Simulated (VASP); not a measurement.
Wanted: the native input for a VASP 6.6.1 run.

| Property | Result |
| --- | --- |
| Task | single point |
| Functional | PBE |
| Potentials or basis | VASP PAW PBE potentials, release 64 (W_sv, O) |
| Cutoff | 520 eV |
| k mesh | 10 × 10 × 1 |
| Occupations | gaussian, width 0.1 eV |
| Spin | no spin polarisation |
| Dipole correction | yes |
| Further INCAR settings | ALGO = Normal; EDIFF = 1e-07; NBANDS = 32 |

The structure of W3O lies in POSCAR:

```
W3O
1.0
    2.7571643597      0.0000000000      0.0000000000
   -0.9190547866      2.5994794874      0.0000000000
    0.0000000000      0.0000000000     19.8562161029
W O
3 1
Direct
    0.5000000000      0.5000000000      0.2014482507
    0.0000000000      0.0000000000      0.3111437107
    0.5000000000      0.5000000000      0.4208362792
    0.8333333333      1.1666666667      0.4829372034
```

One way to write it, as run:

INCAR

```
PREC = Accurate
ENCUT = 520
EDIFF = 1E-7
ISMEAR = 0
SIGMA = 0.1
LREAL = F
LASPH = T
NELM = 60
ALGO = Normal
ISIF = 2
LWAVE = F
LCHARG = F
LDIPOL = T
IDIPOL = 3
DIPOL = 0.5 0.5 0.354
GGA = PE
NBANDS = 32
```

KPOINTS

```
regular mesh
0
Gamma
  10 10 1
```

Potentials or basis: VASP PAW PBE potentials, release 64 (W_sv, O).

Launch:

```sh
$ cat potpaw_PBE.64/W_sv/POTCAR potpaw_PBE.64/O/POTCAR > POTCAR
$ mpirun -np 1 vasp_std > vasp.out
```

It gave:

```yaml
Largest_force: 1.131 eV/Å
Band_gap_on_the_k_mesh: zero (band 24 reaches 1.29 eV, above the bottom of band 25 at 0.02 eV)
```

Caveat: spin-orbit coupling is left out, which moves the levels of the heavy elements.

It took 2.6 min on 1 thread of Intel(R) Xeon(R) Platinum 8488C (Sapphire Rapids) (shared host), peak memory 0.33 GiB.
